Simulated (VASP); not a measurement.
# Li (P4/mbm) in VASP: relaxation of cell and atoms with PBE

Aim: the relaxation of cell and atoms of Li with PBE.

Everything below comes from runs of VASP 6.6.1. Logs are shortened: lines on timing, memory, paths and dates and some standing lists are left out, and cuts for length are marked.

## Step 1: The cell of the first run

Symmetry: P4/mbm, No. 127, tetragonal system. The conventional cell has a = 6.963 Å, b = 6.963 Å, c = 2.553 Å, α = 90.00°, β = 90.00°, γ = 90.00°. Li (site symmetry m2m) has 13 Li at 2.55 to 3.63 Å within 3.7 Å. Li (site symmetry 4/m) has 6 Li at 2.55 to 2.57 Å within 3.4 Å.

The cell was generated, and may not be a known phase.

## Step 2: Relaxation of cell and atoms, PBE

INCAR

```
PREC = Accurate ; ENCUT = 600
EDIFF = 1E-6 ; ISMEAR = 0
SIGMA = 0.1 ; LREAL = F
LASPH = T ; NELM = 60
ALGO = Fast ; ISIF = 3
LWAVE = F ; LCHARG = F
GGA = PE ; IBRION = 2
NSW = 100 ; EDIFFG = -0.01
```

KPOINTS

```
regular mesh
0
Gamma
  6 6 14
```

POSCAR

```
Li
1.0
    6.9628750600      0.0000000000      0.0000000000
    0.0000000000      6.9628750600      0.0000000000
    0.0000000000      0.0000000000      2.5531783200
Li
6
Direct
    0.1767953900      0.3232046100      0.0000000000
    0.3232046100      0.8232046100      0.0000000000
    0.8232046100      0.6767953900      0.0000000000
    0.6767953900      0.1767953900      0.0000000000
    0.0000000000      0.0000000000      0.0000000000
    0.5000000000      0.5000000000      0.0000000000
```

Potentials or basis: VASP PAW PBE potentials, release 64 (Li_sv).

On the command line:

```
$ cat potpaw_PBE.64/Li_sv/POTCAR > POTCAR
$ mpirun -np 1 vasp_std > vasp.out
```

OUTCAR:

```text
PREC = Accurate
   ENCUT = 600
   EDIFF = 1E-6
   ISMEAR = 0
   LREAL = F
   LASPH = T
   NELM = 60
   ISIF = 3
   GGA = PE
   IBRION = 2
   NSW = 100
   EDIFFG = -0.01

 ion  position               nearest neighbor table
   1  0.177  0.323  0.000-   5 2.57   6 2.57
   2  0.323  0.823  0.000-   5 2.57   6 2.57
   3  0.823  0.677  0.000-   5 2.57   6 2.57
   4  0.677  0.177  0.000-   5 2.57   6 2.57
   5  0.000  0.000  0.000-   1 2.57   2 2.57   3 2.57   4 2.57
   6  0.500  0.500  0.000-   1 2.57   2 2.57   3 2.57   4 2.57

  LATTYP: Found a simple tetragonal cell.
 ALAT       =     6.9628750600
 C/A-ratio  =     0.3666844943

  Lattice vectors:

 A1 = (   6.9628750600,   0.0000000000,   0.0000000000)
 A2 = (   0.0000000000,   6.9628750600,   0.0000000000)
 A3 = (   0.0000000000,   0.0000000000,   2.5531783200)

Analysis of symmetry for initial positions (statically):
=====================================================================
 Subroutine PRICEL returns:
 Original cell was already a primitive cell.

 Routine SETGRP: Setting up the symmetry group for a
 simple tetragonal supercell.

 Subroutine GETGRP returns: Found 16 space group operations
 (whereof  8 operations were pure point group operations)
 out of a pool of 16 trial point group operations.

The static configuration has the point symmetry C_4h.
 The point group associated with its full space group is D_4h.

Analysis of symmetry for dynamics (positions and initial velocities):
=====================================================================
 Subroutine PRICEL returns:
 Original cell was already a primitive cell.

 Routine SETGRP: Setting up the symmetry group for a
 simple tetragonal supercell.

 Subroutine GETGRP returns: Found 16 space group operations
 (whereof  8 operations were pure point group operations)
 out of a pool of 16 trial point group operations.

The dynamic configuration has the point symmetry C_4h.
 The point group associated with its full space group is D_4h.

 Subroutine INISYM returns: Found 16 space group operations
 (whereof  8 operations are pure point group operations),
 and found     1 'primitive' translations

----------------------------------------------------------------------------------------

                                     Primitive cell

  volume of cell :     123.7822

  direct lattice vectors                    reciprocal lattice vectors
     6.962875060  0.000000000  0.000000000     0.143618834  0.000000000  0.000000000
     0.000000000  6.962875060  0.000000000     0.000000000  0.143618834  0.000000000
     0.000000000  0.000000000  2.553178320     0.000000000  0.000000000  0.391668687

  length of vectors
     6.962875060  6.962875060  2.553178320     0.143618834  0.143618834  0.391668687

  position of ions in fractional coordinates (direct lattice)
     0.176795390  0.323204610  0.000000000
     0.323204610  0.823204610  0.000000000
     0.823204610  0.676795390  0.000000000
     0.676795390  0.176795390  0.000000000
     0.000000000  0.000000000  0.000000000
     0.500000000  0.500000000  0.000000000

  ion indices of the primitive-cell ions
   primitive index   ion index
                 1           1
                 2           2
                 3           3
                 4           4
                 5           5
                 6           6

----------------------------------------------------------------------------------------

 KPOINTS: regular mesh

Automatic generation of k-mesh.
 Grid dimensions read from file:
 generate k-points for:    6    6   14

 Generating k-lattice:

  Cartesian coordinates                     Fractional coordinates (reciprocal lattice)
     0.023936472  0.000000000  0.000000000     0.166666667  0.000000000  0.000000000
     0.000000000  0.023936472  0.000000000     0.000000000  0.166666667  0.000000000
     0.000000000  0.000000000  0.027976335     0.000000000  0.000000000  0.071428571

  Length of vectors
     0.023936472  0.023936472  0.027976335

  Shift w.r.t. Gamma in fractional coordinates (k-lattice)
     0.000000000  0.000000000  0.000000000

 Subroutine IBZKPT returns following result:
 ===========================================

 Found     80 irreducible k-points:

 Following reciprocal coordinates:
            Coordinates               Weight
  0.000000  0.000000  0.000000      1.000000
  0.166667  0.000000  0.000000      4.000000
  0.333333  0.000000  0.000000      4.000000
  0.500000  0.000000  0.000000      2.000000
  0.166667  0.166667  0.000000      4.000000
  0.333333  0.166667  0.000000      8.000000
[... 16 lines left out ...]
  0.333333  0.000000  0.142857      8.000000
  0.500000  0.000000  0.142857      4.000000
 [... further k-points ...]
   k-points           NKPTS =     80   k-points in BZ     NKDIM =     80   number of bands    NBANDS=     13
   number of dos      NEDOS =    301   number of ions     NIONS =      6
   total plane-waves  NPLWV =  62720
   dimension x,y,z NGX =    56 NGY =   56 NGZ =   20
   dimension x,y,z NGXF=   112 NGYF=  112 NGZF=   40
   ions per type =               6
   NGX,Y,Z   is equivalent  to a cutoff of  13.37, 13.37, 13.02 a.u.
   NGXF,Y,Z  is equivalent  to a cutoff of  26.74, 26.74, 26.05 a.u.
 SYSTEM =  unknown system
   PREC   = accura    normal or accurate (medium, high low for compatibility)
   ISTART =      0    job   : 0-new  1-cont  2-samecut
   ICHARG =      2    charge: 1-file 2-atom 10-const
   ISPIN  =      1    spin polarized calculation?
   LNONCOLLINEAR =      F non collinear calculations
   LSORBIT =      F    spin-orbit coupling
   LASPH  =      T    aspherical Exc in radial PAW
   ENCUT  =  600.0 eV  44.10 Ry    6.64 a.u.  13.91 13.91  5.10*2*pi/ulx,y,z
   NELM   =     60;   NELMIN=  2; NELMDL= -5     # of ELM steps
   EDIFF  = 0.1E-05   stopping-criterion for ELM
   LREAL  =      F    real-space projection
   EDIFFG = -.1E-01   stopping-criterion for IOM
   NSW    =    100    number of steps for IOM
   IBRION =      2    ionic relax: 0-MD 1-quasi-New 2-CG
   NFREE  =      1    steps in history (QN), initial steepest desc. (CG)
   ISIF   =      3    stress and relaxation
   ISYM   =      2    0-nonsym 1-usesym 2-fastsym
   POTIM  = 0.5000    time-step for ionic-motion
   TEBEG  =    0.0;   TEEND  =   0.0 temperature during run
   PSTRESS=    0.0 pullay stress
   NELECT =      18.0000    total number of electrons
   NUPDOWN=      -1.0000    fix difference up-down
   EMIN   =  10.00;   EMAX   =-10.00  energy-range for DOS
   EFERMI =   0.00;   METHOD = LEGACY
   ISMEAR =     0;   SIGMA  =   0.10  broadening in eV -4-tet -1-fermi 0-gaus
   EFERMI_NEDOS =   21; number of points for ismear=-14 and -15
   IALGO  =     68    algorithm
   IMIX   =      4    mixing-type and parameters
     AMIX     =   0.40;   BMIX     =  1.00
     AMIX_MAG =   1.60;   BMIX_MAG =  1.00
  volume/ion in A,a.u.               =      20.63       139.22
  Fermi-wavevector in a.u.,A,eV,Ry     =   0.860887  1.626841 10.083640  0.741127
  Thomas-Fermi vector in A             =   1.978459
   LORBIT       =      0    0 simple, 1 ext, 2 COOP (PROOUT), +10 PAW based schemes
   GGA     = PE    functional components
   LHFCALC =     F    Hartree Fock is set to
   AEXX    =    0.0000 exact exchange contribution
   IVDW    =     0    specifies the selected vdW correction
   LEPSILON=     F    determine dielectric tensor
   LRPA    =     F    only Hartree local field effects (RPA)
 conjugate gradient relaxation of ions
 non-spin polarized calculation
 RMM-DIIS sequential band-by-band and
 Gauss-broadening in eV      SIGMA  =   0.10
  energy-cutoff  :      600.00
  volume of cell :      123.78
 maximum number of plane-waves:      4176
 NGX is ok and might be reduce to    56

--------------------------------------- Ionic step        1  -------------------------------------------

 number of electron      18.0000027 magnetization

 Free energy of the ion-electron system (eV)
  ---------------------------------------------------
  ext. energy  EPLUGINS =         0.00000000
  ---------------------------------------------------
  free energy    TOTEN  =        -9.79543998 eV

  energy without entropy =       -9.78486683  energy(sigma->0) =       -9.79015341

------------------------ aborting loop because EDIFF is reached ----------------------------------------

  FORCE on cell =-STRESS in cart. coord.  units (eV):
  Direction    XX          YY          ZZ          XY          YZ          ZX
  --------------------------------------------------------------------------------------
  -------------------------------------------------------------------------------------
  Total       -0.3384287     -0.3384287      4.0440328      0.0000000      0.0000000      0.0000000
  in kB       -4.3804568     -4.3804568     52.3439990      0.0000000      0.0000000      0.0000000
  external PRESSURE =      14.5276952 kB  Pullay stress =       0.0000000 kB
[... 101 lines left out ...]
  FREE ENERGIE OF THE ION-ELECTRON SYSTEM (eV)
  ---------------------------------------------------
  free  energy   TOTEN  =        -9.9890520244 eV

  energy  without entropy=       -9.9756216844  energy(sigma->0) =       -9.98233685

[... ionic steps 4 to 11 ...]

--------------------------------------- Ionic step       12  -------------------------------------------

 number of electron      18.0000040 magnetization

------------------------ aborting loop because EDIFF is reached ----------------------------------------

  FORCE on cell =-STRESS in cart. coord.  units (eV):
  Direction    XX          YY          ZZ          XY          YZ          ZX
  --------------------------------------------------------------------------------------
  -------------------------------------------------------------------------------------
  Total       -0.2828314     -0.2828314     -0.1661907      0.0000000      0.0000000     -0.0000000
  in kB       -3.4531731     -3.4531731     -2.0290721      0.0000000      0.0000000     -0.0000000
  external PRESSURE =      -2.9784728 kB  Pullay stress =       0.0000000 kB
[... 65 lines left out ...]
  energy  without entropy=      -10.1728085813  energy(sigma->0) =      -10.17809316

--------------------------------------- Ionic step       14  -------------------------------------------

 number of electron      18.0000019 magnetization

 Free energy of the ion-electron system (eV)
  ---------------------------------------------------
  ext. energy  EPLUGINS =         0.00000000
  ---------------------------------------------------
  free energy    TOTEN  =       -10.18340225 eV

  energy without entropy =      -10.17286705  energy(sigma->0) =      -10.17813465

 E-fermi :   0.5488     XC(G=0):  -6.9126

 val. band max:        0.5377262586   @ k =   0.1667   0.0000   0.1429
 cond. band min:       0.5557266905   @ k =   0.5000   0.1667   0.5000
 fundamental gap:      0.0180004318
 Fermi energy:         0.5488095173

 k-point     1 :       0.0000    0.0000    0.0000
  band No.  band energies     occupation
      1     -46.5210      2.00000
      2     -46.5154      2.00000
      3     -46.5075      2.00000
      4     -46.5075      2.00000
      5     -46.3979      2.00000
      6     -46.3932      2.00000
      7      -2.9677      2.00000
      8      -0.7056      2.00000
      9      -0.7056      2.00000
     10      -0.4790      2.00000
     11      -0.3459      2.00000
     12       1.5893      0.00000
     13       1.5893      0.00000
[... 353 lines left out ...]
 k-point    24 :       0.5000    0.0000    0.1429
  band No.  band energies     occupation
      1     -46.5142      2.00000
      2     -46.5142      2.00000
      3     -46.5052      2.00000
      4     -46.5052      2.00000
      5     -46.3922      2.00000
      6     -46.3922      2.00000
      7      -2.0537      2.00000
      8      -2.0537      2.00000
      9       0.0226      2.00000
     10       0.0227      2.00000
     11       0.8510      0.00002
     12       0.8510      0.00002
     13       2.8487      0.00000

 [... further k-points ...]

------------------------ aborting loop because EDIFF is reached ----------------------------------------

  FORCE on cell =-STRESS in cart. coord.  units (eV):
  Direction    XX          YY          ZZ          XY          YZ          ZX
  --------------------------------------------------------------------------------------
  -------------------------------------------------------------------------------------
  Total       -0.0495330     -0.0495330      0.0191386      0.0000000      0.0000000      0.0000000
  in kB       -0.6205188     -0.6205188      0.2397566      0.0000000      0.0000000      0.0000000
  external PRESSURE =      -0.3337603 kB  Pullay stress =       0.0000000 kB
[... 21 lines left out ...]
  FREE ENERGIE OF THE ION-ELECTRON SYSTEM (eV)
  ---------------------------------------------------
  free  energy   TOTEN  =       -10.1834022521 eV

  energy  without entropy=      -10.1728670531  energy(sigma->0) =      -10.17813465

 reached required accuracy - stopping structural energy minimisation
```

Wall time 35 min (1 thread of Intel Xeon Platinum 8488C (Sapphire Rapids), shared host); peak memory 0.31 GiB.

Results:

- Free energy: -10.1834 eV
- Relaxed volume: 21.32 Å³/atom
- Relaxed cell: a = 6.788 Å, b = 6.788 Å, c = 2.776 Å, α = 90.00°, β = 90.00°, γ = 90.00°
- Space group after relaxing (to 0.1 Å): P4/mbm (No. 127)
- Energy gained by relaxing: 64.7 meV/atom
- Ionic steps: 14
- Pressure after relaxing: 0.0 GPa
- Largest force after relaxing: 0.010 eV/Å
- Band gap on the k mesh: zero (bands 9 and 10 overlap by 4.45 eV)

Forces on the atoms (eV/Å):
```
Li  -0.007  0.007  0.000
Li   0.007  0.007  0.000
Li   0.007 -0.007  0.000
Li  -0.007 -0.007  0.000
Li   0.000  0.000  0.000
Li   0.000  0.000  0.000
```

Step by step:
```
step  energy change (eV)  largest force (eV/Å)  pressure (GPa)  volume (Å³)
   1              0.0000                0.2307            1.45       123.78
   2             -0.1149                0.2439            0.92       127.11
   3             -0.1936                0.2637            0.20       132.61
   4             -0.1945                0.2658            0.14       133.16
   5             -0.2154                0.2520            0.00       134.20
   6             -0.2655                0.2031           -0.35       137.33
   7             -0.3073                0.0932           -0.91       143.74
   8             -0.3335                0.0697           -0.83       141.24
   9             -0.3750                0.0351           -0.51       134.44
  10             -0.3758                0.0668           -0.44       133.08
  11             -0.3759                0.0579           -0.45       133.44
  12             -0.3836                0.0316           -0.30       131.23
  13             -0.3879                0.0058           -0.05       128.17
  14             -0.3880                0.0095           -0.03       127.89
```

Final structure:
```yaml
crystal:
  lattice:
    - [6.78811, 0.00000, 0.00000]
    - [0.00000, 6.78811, 0.00000]
    - [0.00000, 0.00000, 2.77557]
  atoms:
    - { symbol: Li, position: [0.14455, 0.35545, 0.00000] }
    - { symbol: Li, position: [0.35545, 0.85545, 0.00000] }
    - { symbol: Li, position: [0.85545, 0.64455, 0.00000] }
    - { symbol: Li, position: [0.64455, 0.14455, 0.00000] }
    - { symbol: Li, position: [0.00000, 0.00000, 0.00000] }
    - { symbol: Li, position: [0.50000, 0.50000, 0.00000] }
```

Caveat: the cutoff is under 1.25 times the usual one of these potentials, so pressure, stress and relaxed cells hold a basis-set (Pulay) error.
